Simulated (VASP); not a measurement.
# GaAs: vibrations by perturbation theory with PBEsol

GaAs:

```xyz
2
Lattice="0.0000 2.8295 2.8295 2.8295 0.0000 2.8295 2.8295 2.8295 0.0000" Properties=species:S:1:pos:R:3 pbc="T T T"
Ga    0.0000    0.0000    0.0000
As    4.2443    4.2443    4.2443
```

```
Program                : VASP 6.6.1
Task                   : vibrations by perturbation theory
Functional             : PBEsol
Potentials or basis    : VASP PAW PBE potentials, release 64 (Ga_d, As_d)
Cutoff                 : 510 eV
k mesh                 : 10 × 10 × 10
Occupations            : gaussian, width 0.01 eV
Spin                   : no spin polarisation
Dipole correction      : no
Further INCAR settings : ALGO = Normal; EDIFF = 1e-08; NBANDS = 21; IBRION = 8; NSW = 1
```

```
Electronic dielectric tensor (diagonal)                 : 27.17
Born charges (mean of the diagonal)                     : Ga +2.21; As -2.21 e
Highest phonon frequency at Γ, LO-TO splitting left out : 262 cm⁻¹
```

Phonon frequencies in cm⁻¹ (negative: imaginary):
```csv
q point,frequencies
"(0.000, 0.000, 0.000)",-1 -1 -1 262 262 262
```

Electronic dielectric tensor:
```
27.17  0.00  0.00
 0.00 27.17  0.00
 0.00  0.00 27.17
```

Born effective charge tensors (e):
atom 1, Ga
```
2.21 0.00 0.00
0.00 2.21 0.00
0.00 0.00 2.21
```
atom 2, As
```
-2.21  0.00  0.00
 0.00 -2.21  0.00
 0.00  0.00 -2.21
```

It took 66 min on 1 thread of Intel(R) Xeon(R) Platinum 8175M CPU @ 2.50GHz (Skylake/Cascade Lake) (shared host), peak memory 0.48 GiB.
